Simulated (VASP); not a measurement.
Write the native input for VASP 6.6.1 that does the following.

| Item | Value |
| --- | --- |
| Task | single point |
| Functional | LDA |
| Potentials or basis | VASP PAW LDA potentials, release 64 (Na_pv, Au, F) |
| Cutoff | 600 eV |
| k mesh | 4 × 4 × 4 |
| Occupations | fermi-dirac, width 0.05 eV |
| Spin | no spin polarisation |
| Dipole correction | no |
| Further INCAR settings | ALGO = Normal; EDIFF = 1e-06; NBANDS = 28 |

The structure of NaAuF3 lies in POSCAR:

```
NaAuF3
1.0
    4.3105129497      0.0000000000      0.0000000000
    0.0000000000      4.3105129497      0.0000000000
    0.0000000000      0.0000000000      4.3105129497
Na Au F
1 1 3
Direct
    0.0000000000      0.0000000000      0.0000000000
    0.5000000000      0.5000000000      0.5000000000
    0.5000000000      0.5000000000      0.0000000000
    0.0000000000      0.5000000000      0.5000000000
    0.5000000000      0.0000000000      0.5000000000
```

One way to write it, as run:

INCAR

```
SYSTEM = NaAuF3
PREC     = Accurate       ! precision mode
ENCUT    = 600            ! plane-wave cutoff, eV
EDIFF    = 1E-6           ! SCF threshold, eV
ISMEAR   = -1             ! smearing method
SIGMA    = 0.05           ! smearing width, eV
LREAL    = .False.        ! projectors in reciprocal space
LASPH    = .True.         ! aspherical terms in the spheres
NELM     = 120            ! most SCF steps
ALGO     = Normal         ! electronic algorithm
ISIF     = 2              ! what is computed and relaxed
LWAVE    = .False.        ! write WAVECAR
LCHARG   = .False.        ! write CHGCAR
NBANDS   = 28             ! bands
GGA_COMPAT= .False.
```

KPOINTS

```
Automatic mesh
0
Gamma
  4 4 4
  0 0 0
```

Potentials or basis: VASP PAW LDA potentials, release 64 (Na_pv, Au, F).

Run with:

```console
$ cat potpaw_LDA.64/Na_pv/POTCAR potpaw_LDA.64/Au/POTCAR potpaw_LDA.64/F/POTCAR > POTCAR
$ mpirun -np 1 vasp_std > vasp.out
```

Results of the run:

* Pressure: 0.2 GPa
* Band gap on the k mesh: zero (an odd number of electrons rules out a gap without spin polarisation)

Caveat: the k points lie up to 0.36 Å⁻¹ apart, too coarse for converged energies and pressures of a metal; spin-orbit coupling is left out, which moves the levels of the heavy elements; an odd number of electrons without spin polarisation forces a metal; a magnetic or distorted state may lie lower.

It took 13 s on 1 thread of Intel Xeon 8481C, with other jobs on the host, peak memory 0.19 GiB.
